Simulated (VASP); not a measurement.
Set up this calculation in VASP 6.6.1, as the native input.

```
Task                   : single point
Functional             : PBE
Dispersion             : D3(BJ)
Potentials or basis    : VASP PAW PBE potentials, release 64 (Se)
Cutoff                 : 520 eV
k mesh                 : 1 × 1 × 1
Occupations            : gaussian, width 0.005 eV
Spin                   : collinear spin, ferromagnetic start
Starting moments       : [2.0] μB
Dipole correction      : no
Further INCAR settings : ALGO = Normal; EDIFF = 1e-06; NBANDS = 13; ISYM = 0
```

The structure of Se lies in POSCAR:

```
Se
1.0
   15.0000000000      0.0000000000      0.0000000000
    0.0000000000     15.5000000000      0.0000000000
    0.0000000000      0.0000000000     16.0000000000
Se
1
Direct
    0.5000000000      0.5000000000      0.5000000000
```

The input as run:

INCAR

```
SYSTEM = Se
ALGO     = Normal         ! electronic algorithm
EDIFF    = 1E-6           ! SCF threshold, eV
ENCUT    = 520            ! plane-wave cutoff, eV
GGA      = PE             ! functional
ISIF     = 2              ! what is computed and relaxed
ISMEAR   = 0              ! smearing method
ISPIN    = 2              ! spin polarisation
ISYM     = 0            
IVDW     = 12             ! dispersion correction
LASPH    = .TRUE.         ! aspherical terms in the spheres
LCHARG   = .FALSE.        ! write CHGCAR
LORBIT   = 11             ! projections on sites
LREAL    = .FALSE.        ! projectors in reciprocal space
LWAVE    = .FALSE.        ! write WAVECAR
MAGMOM   = 2              ! initial moments
NBANDS   = 13             ! bands
NELM     = 150            ! most SCF steps
PREC     = Accurate       ! precision mode
SIGMA    = 0.005          ! smearing width, eV
```

KPOINTS

```
k-points
0
G
  1 1 1
  0 0 0
```

Potentials or basis: VASP PAW PBE potentials, release 64 (Se).

Run with:

```console
$ cat potpaw_PBE.64/Se/POTCAR > POTCAR
$ mpirun -np 1 vasp_gam > vasp.out
```

It gave:

```
Gap between the frontier levels                       : zero (filled and empty bands touch)
Net moment                                            : 2.00 μB per cell
Site moments                                          : Se +1.11 μB
Valence electrons inside the program's atomic spheres : Se 3.60
Dispersion energy per atom                            : 0.000 eV
```

Run time: 13 min on 1 thread of AMD EPYC 7R13 Processor (Zen 3), with other jobs on the host, peak memory 3.4 GiB.
